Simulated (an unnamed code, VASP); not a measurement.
## HgTe in VASP and in the unnamed code

File INCAR:

```
SYSTEM = HgTe
  PREC = Accurate
  ENCUT = 600
  EDIFF = 1E-6
  ISMEAR = 0
  SIGMA = 0.02
  LREAL = .FALSE.
  LASPH = .TRUE.
  NELM = 60
  ALGO = Normal
  ISIF = 3
  LWAVE = .FALSE.
  LCHARG = .FALSE.
  GGA = CA
  IBRION = 2
  NSW = 80
  EDIFFG = -0.01
```

Contents of KPOINTS:

```
regular mesh
0
G
  6 6 4
  0 0 0
```

File POSCAR:

```
HgTe
1.0
    4.6554375016      0.0000000000      0.0000000000
   -2.3277187508      4.0317271421      0.0000000000
    0.0000000000      0.0000000000     10.4231886400
Hg Te
3 3
Direct
    0.3161415300      0.3161415300      0.0000000000
    0.0000000000      0.6838584700      0.6666666667
    0.6838584700      0.0000000000      0.3333333333
    0.4855709500      0.4855709500      0.5000000000
    0.0000000000      0.5144290500      0.1666666667
    0.5144290500      0.0000000000      0.8333333333
```

Input for the unnamed code:

```yaml
crystal:
  lattice:
    - [4.6554375016, 0.0, 0.0]
    - [-2.3277187508, 4.0317271421, 0.0]
    - [0.0, 0.0, 10.42318864]
  atoms:
    - { symbol: Hg, position: [0.31614153, 0.31614153, 0.0] }
    - { symbol: Hg, position: [0.0, 0.68385847, 0.6666666667] }
    - { symbol: Hg, position: [0.68385847, 0.0, 0.3333333333] }
    - { symbol: Te, position: [0.48557095, 0.48557095, 0.5] }
    - { symbol: Te, position: [0.0, 0.51442905, 0.1666666667] }
    - { symbol: Te, position: [0.51442905, 0.0, 0.8333333333] }
basis:
  ecutwfc: 420
kpoints:
  mp_grid: { grid: [6, 6, 4] }
hamiltonian:
  xc: lda
scf:
  occupations: { method: gaussian, width: 0.02 }
output:
  forces: true
  stress: true
  eigenvalues: true
relax:
  adjacent_minimum: "off"
  f_tol: 0.01
  max_steps: 60
  cell: { stress_tol: 0.05 }
```

Alike in both runs: task relaxation of cell and atoms; functional LDA; k mesh 6 × 6 × 4; occupations gaussian, width 0.02 eV; no spin polarisation.

```csv
,VASP,unnamed code
version,VASP 6.6.1,unnamed code
potentials or method,"VASP PAW LDA potentials, release 64 (Hg, Te), cutoff 600 eV","scalar-relativistic, plane waves, PAW"
valence electrons in the cell,54,108
```

VASP gave:

```
gap on the k mesh at the Fermi level, each at its own relaxed structure (eV) : 0.34
relaxed volume (Å³/atom)                                                     : 28.81
relaxed cell length with the largest relative difference (Å)                 : 4.448
```

Task: What did the unnamed code give for the same quantities?

Result: gap on the k mesh at the Fermi level, each at its own relaxed structure (eV): 0.34; relaxed volume (Å³/atom): 28.60; relaxed cell length with the largest relative difference (Å): 4.436.

LDA's correlation is that of Perdew and Zunger in VASP and of Perdew and Wang (1992) in the unnamed code. VASP's potentials hold 54 valence electrons a cell and the unnamed code's 108, so a difference there can come from the potentials and not from the codes.

Spin-orbit coupling is off throughout.

Time and hardware:

- unnamed code: 88 s of wall time on 1 thread of an Intel Xeon 6975P-C (Granite Rapids), started by `dft run input.yaml --threads 1 --pin off --max-ram 2560MiB --backend cpu --events-out ev --progress --plain --runs-dir out`.

Each time is that of a single run on a shared host, so it is rough. The unnamed code's time covers its whole relaxation, of 8 steps. The unnamed code was a development build. These times show the scale of the cost.
